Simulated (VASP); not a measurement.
A run of VASP 6.6.1:

File INCAR:

```
SYSTEM = MnS
  ALGO = Normal
  EDIFF = 1E-6
  ENCUT = 680
  GGA = PE
  GGA_COMPAT = .False.
  ISIF = 2
  ISMEAR = 0
  ISPIN = 2
  LASPH = .True.
  LCHARG = .False.
  LDAU = .True.
  LDAUJ = 0 0
  LDAUL = 2 -1
  LDAUPRINT = 1
  LDAUTYPE = 2
  LDAUU = 3.9 0
  LMAXMIX = 4
  LORBIT = 11
  LREAL = .False.
  LWAVE = .False.
  MAGMOM = 5 -5 0 0
  NBANDS = 33
  NELM = 200
  PREC = Accurate
  SIGMA = 0.05
```

File KPOINTS:

```
k-points
0
Gamma
  6 6 4
  0 0 0
```

Contents of POSCAR:

```
MnS
1.0
    0.0000000000      2.6543123020     -2.6543123020
    0.0000000000      2.6543123020      2.6543123020
    5.3086246040      0.0000000000      0.0000000000
Mn S
2 2
Direct
    0.0000000000      0.0000000000      0.0000000000
    0.5000000000      0.5000000000      0.5000000000
    0.0000000000      1.0000000000      0.5000000000
    0.5000000000      1.5000000000      1.0000000000
```

Potentials or basis: VASP PAW PBE potentials, release 64 (Mn_sv, S).

Run with:

```sh
$ cat potpaw_PBE.64/Mn_sv/POTCAR potpaw_PBE.64/S/POTCAR > POTCAR
$ mpirun -np 1 vasp_std > vasp.out
```

Hardware: 1 thread of Intel(R) Xeon(R) Platinum 8259CL CPU @ 2.50GHz (Skylake/Cascade Lake) (shared host).

Estimate the wall time of this run.

It took 4.3 min on 1 thread of Intel(R) Xeon(R) Platinum 8259CL CPU @ 2.50GHz (Skylake/Cascade Lake), on a shared host, peak memory 0.33 GiB. Counts: scf iterations 15, k points 30.
